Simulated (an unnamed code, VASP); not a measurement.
## TaAs in VASP and in the unnamed code

```
Ta As
1.0
     0.00000    2.63288    2.63288
     2.63288    0.00000    2.63288
     2.63288    2.63288    0.00000
Ta As
1 1
Direct
  0.50000 0.50000 0.50000
  0.00000 0.00000 0.00000
```

Alike in both runs: task single point; functional PBEsol; k mesh 12 × 12 × 12; occupations gaussian, width 0.05 eV; no spin polarisation.

```csv
,VASP,unnamed code
version,VASP 6.6.1,unnamed code
potentials or method,"VASP PAW PBE potentials, release 64 (Ta_pv, As)","scalar-relativistic, plane waves, PAW"
plane-wave cutoff (eV),500,420
valence electrons in the cell,16,28
```

```csv
,VASP,unnamed code,unnamed code less VASP
gap on the k mesh at the Fermi level (eV),none,none,-
pressure (GPa),-4.9,-5.5,-0.53
```

VASP's potentials were made for PBE, not for PBEsol. A gap of «none» marks a metal or a gap that the smearing closes. With one functional, cell and mesh, what is left measures potentials, basis and numerics. VASP's potentials hold 16 valence electrons a cell and the unnamed code's 28, so a difference there can come from the potentials and not from the codes.

Spin-orbit coupling is off throughout.

Time and hardware:

|  | VASP | unnamed code |
| --- | --- | --- |
| wall time | not given | 2.2 s |
| run on | 1 core | 2 threads |
| processor | Intel Xeon 8259CL | Arm Neoverse V2 |
| launch command | `mpirun -np 1 vasp_std > vasp.out` | `dft run input.yaml --threads 2 --pin off --max-ram 2662MiB --backend cpu --events-out ev --progress --plain --runs-dir out` |

Each run was timed once on a host shared with other jobs, which can slow it. A time includes anything else that the run computed. The unnamed code was a development build.
